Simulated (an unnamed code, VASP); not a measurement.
One calculation of Ca3Zr3N2, two programs

File INCAR:

```
SYSTEM = Ca3Zr3N2
ALGO = Normal
EDIFF = 1E-7
EDIFFG = -0.01
ENCUT = 600
GGA = PE
GGA_COMPAT = .False.
IBRION = 2
ISIF = 3
ISMEAR = 0
LASPH = .True.
LCHARG = .False.
LREAL = .False.
LWAVE = .False.
NELM = 120
NELMIN = 4
NSW = 100
PREC = Accurate
SIGMA = 0.1
```

File KPOINTS:

```
k-points
0
Gamma
  10 10 2
  0 0 0
```

The input POSCAR:

```
Ca3Zr3N2
1.0
    3.2776373579      0.0000000000      0.0000000000
    0.0000000000      3.2776373579      0.0000000000
    0.0000000000      0.0000000000     15.9383478413
Ca Zr N
3 3 2
Direct
    0.0000000000      0.0000000000      0.7005366341
    0.0000000000      0.0000000000      0.2994633659
    0.5000000000      0.5000000000      0.5000000000
    0.0000000000      0.0000000000      0.0000000000
    0.5000000000      0.5000000000      0.8611044800
    0.5000000000      0.5000000000      0.1388955200
    0.0000000000      0.0000000000      0.1454401173
    0.0000000000      0.0000000000      0.8545598827
```

Input for the unnamed code:

```yaml
crystal:
  lattice:
    - [3.2776373579, 0.0, 0.0]
    - [0.0, 3.2776373579, 0.0]
    - [0.0, 0.0, 15.9383478413]
  atoms:
    - { symbol: Ca, position: [0.0, 0.0, 0.7005366341] }
    - { symbol: Ca, position: [0.0, 0.0, 0.2994633659] }
    - { symbol: Ca, position: [0.5, 0.5, 0.5] }
    - { symbol: Zr, position: [0.0, 0.0, 0.0] }
    - { symbol: Zr, position: [0.5, 0.5, 0.86110448] }
    - { symbol: Zr, position: [0.5, 0.5, 0.13889552] }
    - { symbol: "N", position: [0.0, 0.0, 0.1454401173] }
    - { symbol: "N", position: [0.0, 0.0, 0.8545598827] }
basis:
  ecutwfc: 420
kpoints:
  mp_grid: { grid: [10, 10, 2] }
hamiltonian:
  xc: pbe
scf:
  occupations: { method: gaussian, width: 0.1 }
output:
  forces: true
  stress: true
  eigenvalues: true
relax:
  adjacent_minimum: "off"
  f_tol: 0.01
  max_steps: 80
  cell: { stress_tol: 0.05 }
```

Alike in both runs: task relaxation of cell and atoms; functional PBE; k mesh 10 × 10 × 2; occupations gaussian, width 0.1 eV; no spin polarisation.

```csv
,VASP,unnamed code
version,VASP 6.6.1,unnamed code
potentials or method,"VASP PAW PBE potentials, release 64 (Ca_sv, Zr_sv, N)","scalar-relativistic, plane waves, PAW"
plane-wave cutoff (eV),600,420
valence electrons in the cell,76,76
```

VASP gave:

```
gap on the k mesh at the Fermi level, each at its own relaxed structure (eV)  : none
relaxed volume (Å³/atom)                                                      : 21.54
relaxed length of the cell vector where the two differ most in proportion (Å) : 3.296
```

Problem. What did the unnamed code give for the same quantities?

Solution. gap on the k mesh at the Fermi level, each at its own relaxed structure (eV): none; relaxed volume (Å³/atom): 21.52; relaxed length of the cell vector where the two differ most in proportion (Å): 3.294.

A gap of «none» marks a metal or a gap that the smearing closes.

How long it took:

- unnamed code: 139 s of wall time on 1 thread of an Intel Xeon at 2.7 GHz, started by `dft run input.yaml --threads 1 --pin off --max-ram 2560MiB --backend cpu --events-out ev --progress --plain --runs-dir out`.

Each time is that of a single run on a shared host, so it is rough. The unnamed code's time covers its whole relaxation, of 6 steps. The unnamed code was a development build.
